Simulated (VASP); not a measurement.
Input of a VASP 6.6.1 run:

INCAR

```
ALGO = Normal
EDIFF = 1E-6
ENCUT = 520
GGA = PE
GGA_COMPAT = F
ISIF = 2
ISMEAR = -1
IVDW = 12
LASPH = T
LCHARG = F
LREAL = F
LWAVE = F
NBANDS = 78
NELM = 120
PREC = Accurate
SIGMA = 0.05
```

KPOINTS

```
k-points
0
Gamma
  1 1 1
```

Contents of POSCAR:

```
CO
1.0
    9.6720280000      0.0000000000      0.0000000000
    0.0000000000      9.6720280000      0.0000000000
    0.0000000000      0.0000000000      9.6720280000
O C
12 12
Direct
    0.6108956674      0.8372597763      0.5896074743
    0.1683824737      0.8371770636      0.3979723797
    0.6982196495      0.6424402411      0.0367141203
    0.9506899691      0.1300140984      0.1501029567
    0.4319673185     -0.0562860240      0.1591600024
    0.3214424110      0.5530484403      0.6819148993
    0.0382546453      0.8667261923      0.8091684598
    0.7815630807      0.2779561846      0.4897421720
    0.3363824009      0.1957086973      0.5487680557
   -0.0682380159      0.3764670656      0.8224335165
    0.0632959293      0.7056844749      0.1589738988
    0.4112787928      0.3732205903      0.0580953653
    0.5771695450      0.9168914730      0.5163756763
    0.1367965436      0.9316246810      0.3258468648
    0.6295163744      0.7193320780      0.1026361793
    0.9986840402      0.0851217552      0.0432794446
    0.3404456645      0.0014474731      0.1033599158
    0.2111656418      0.5751637609      0.7256802813
    0.0779671027      0.7799398430      0.8741600004
    0.8913435734      0.2555100130      0.5167995792
    0.2498752071      0.1589738988      0.4839419406
   -0.0498137516      0.4289379642      0.9222574624
   -0.0194995300      0.6796713161      0.2291866814
    0.2941368656      0.3577429677      0.0214329404
```

Potentials or basis: VASP PAW PBE potentials, release 64 (O, C).

Command:

```bash
$ cat potpaw_PBE.64/O/POTCAR potpaw_PBE.64/C/POTCAR > POTCAR
$ mpirun -np 1 vasp_gam > vasp.out
```

Q: Predict the dispersion energy per atom.

A: -0.036 eV.

Q: Estimate the largest force.

A: 9.136 eV/Å.

Forces in eV/Å, atoms in the order of the input:
```
O    1.902 -4.481  4.117
O   -0.957  3.398 -2.244
O   -2.245  2.497  2.083
O    2.309 -2.170 -5.330
O   -2.680  1.777 -1.556
O   -2.164  0.503  0.936
O   -1.208  2.499 -2.044
O   -3.403  0.688 -0.837
O    3.835  1.660  2.925
O   -0.828 -2.289 -4.348
O    6.631  1.870 -5.663
O   -4.735 -0.612 -1.469
C   -1.910  4.477 -4.127
C    1.152 -3.268  2.667
C    2.331 -2.641 -2.132
C   -2.410  2.327  5.349
C    2.637 -1.624  1.524
C    2.285 -0.707 -1.150
C    1.145 -2.316  1.905
C    3.402 -0.702  0.801
C   -3.756 -1.518 -2.837
C    0.798  2.314  4.391
C   -6.866 -2.297  5.572
C    4.737  0.616  1.467
```

Caveat: the k points lie up to 0.65 Å⁻¹ apart.

The PBE+D3(BJ) single point behind this (24 atoms in its input) took 2 min on one MPI rank of Intel Xeon 8481C. The host was shared with other jobs.
